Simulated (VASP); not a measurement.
Crystal: AgCl (rocksalt type).

```xyz
2
Lattice="0.0000 2.8052 2.8052 2.8052 0.0000 2.8052 2.8052 2.8052 0.0000" Properties=species:S:1:pos:R:3 pbc="T T T"
Ag    0.0000    0.0000    0.0000
Cl    2.8052    2.8052    2.8052
```

Base run:

| Quantity | Value |
| --- | --- |
| Program | VASP 6.6.1 |
| Functional | PBEsol |
| Potentials or basis | VASP PAW PBE potentials, release 64 (Ag, Cl) |
| Cutoff | 520 eV |
| k mesh | 12 × 12 × 12 |
| Occupations | fermi-dirac, width 0.08 eV |
| Spin | no spin polarisation |

Its results: band gap on the k mesh 0.74 eV (least direct gap 2.83 eV); pressure -4.0 GPa.

Problem. The run is repeated on the same cell with these changes: functional from PBEsol to r2SCAN. What comes out?

Solution. Band gap on the k mesh 1.43 eV (least direct gap 3.47 eV); pressure -1.7 GPa.

Caveats: the PAW data sets were made with another functional, which shifts forces and pressure a little; the cell stands under tension (at least some runs); semilocal functionals underestimate gaps, and a narrow one can read as zero (at least some runs).

A k mesh can miss the band edges.

Time and hardware: of two timed runs behind this (inputs of 2 atoms), the shorter took 21 s of wall time and the longer 1.9 min, on one MPI rank of Intel Xeon 6975P-C (Granite Rapids). Launch command: `mpirun -np 1 vasp_std > vasp.out`. The hosts were shared with other jobs, which can slow a run.
